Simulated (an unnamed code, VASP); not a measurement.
## ZnSe: VASP beside the unnamed code

The input POSCAR:

```
ZnSe
1.0
    0.0000000000      2.8338000000      2.8338000000
    2.8338000000      0.0000000000      2.8338000000
    2.8338000000      2.8338000000      0.0000000000
Se Zn
1 1
Direct
    0.7500000000      0.7500000000      0.7500000000
    0.0000000000      0.0000000000      0.0000000000
```

File INCAR.step1:

```
SYSTEM = ZnSe
  ALGO = Normal
  EDIFF = 1E-5
  ENCUT = 520
  GGA = PE
  ISIF = 2
  ISMEAR = -1
  LASPH = .TRUE.
  LCHARG = .FALSE.
  LREAL = .FALSE.
  LWAVE = .TRUE.
  NBANDS = 16
  NELM = 100
  PREC = Accurate
  SIGMA = 0.05
```

Contents of INCAR.step2:

```
SYSTEM = ZnSe
  AEXX = 0.5
  ALGO = Normal
  EDIFF = 1E-7
  ENCUT = 520
  ISIF = 2
  ISMEAR = -1
  ISTART = 1
  LASPH = .TRUE.
  LCHARG = .FALSE.
  LHFCALC = .TRUE.
  LMIXTAU = .TRUE.
  LREAL = .FALSE.
  LWAVE = .FALSE.
  METAGGA = R2SCAN
  NBANDS = 16
  NELM = 100
  PREC = Accurate
  PRECFOCK = Normal
  SIGMA = 0.05
```

Contents of KPOINTS:

```
k-points
0
G
  4 4 4
  0 0 0
```

The input input.yaml:

```yaml
crystal:
  lattice:
    - [0.0, 2.8338, 2.8338]
    - [2.8338, 0.0, 2.8338]
    - [2.8338, 2.8338, 0.0]
  atoms:
    - { symbol: Se, position: [0.75, 0.75, 0.75] }
    - { symbol: Zn, position: [0.0, 0.0, 0.0] }
hamiltonian:
  xc: r2scan50
  pseudopotentials: { kind: paw }
kpoints:
  mp_grid: { grid: [4, 4, 4] }
  band_path:
    path:
      - [[0.0, 0.0, 0.0], [0.5, 0.0, 0.5], [0.5, 0.25, 0.75], [0.375, 0.375, 0.75], [0.0, 0.0, 0.0], [0.5, 0.5, 0.5], [0.625, 0.25, 0.625], [0.5, 0.25, 0.75], [0.5, 0.5, 0.5], [0.375, 0.375, 0.75]]
      - [[0.625, 0.25, 0.625], [0.5, 0.0, 0.5]]
    npoints: 4
scf:
  occupations: { method: fermi_dirac, width: 0.05 }
  n_extra_bands: 6
output:
  forces: true
  stress: true
  eigenvalues: true
  fatbands: false
  write_density: true
  write_potential: true
  elf: true
  volumetric_format: npy
```

Alike in both runs: functional r2SCAN50; k mesh 4 × 4 × 4; occupations fermi-dirac, width 0.05 eV; no spin polarisation.

|  | VASP | unnamed code |
| --- | --- | --- |
| version | VASP 6.6.1 | unnamed code |
| potentials or method | VASP PAW PBE potentials, release 64 (Se, Zn) | unnamed-code PAW |
| plane-wave cutoff (eV) | 520 | 500 |
| valence electrons in the cell | 18 | 28 |
| task | single point | band structure |

```tsv
	VASP	unnamed code	unnamed code less VASP
gap on the k mesh at the Fermi level (eV)	5.14	5.07	-0.069
least direct gap on the mesh (eV)	5.14	5.07	-0.069
pressure (GPa)	-0.6	0.0	+0.53
```

VASP's potentials were made for PBE, not for r2SCAN50. The functional is the same, so the differences come from potentials, cutoffs and numerics. VASP's potentials hold 18 valence electrons a cell and the unnamed code's 28, so a difference there can come from the potentials and not from the codes.

The k mesh is coarse, so the values compare programs but aren't converged.

Cost of the runs:

|  | VASP | unnamed code |
| --- | --- | --- |
| wall time | not given | 11 min |
| run on | 1 core | 2 threads |
| processor | Intel Xeon Platinum 8559C (Emerald Rapids) | Intel Xeon at 2.5 GHz (Skylake/Cascade Lake) |
| launch command | `mpirun -np 1 vasp_std > vasp.out` | `dft run input.yaml --threads 2 --pin off --max-ram 5632MiB --backend cpu --events-out ev --progress --plain --runs-dir out` |

Each run was timed once on a host shared with other jobs, which can slow it. A run may also have computed things that aren't shown. The unnamed code was a development build. These times show the scale of the cost.
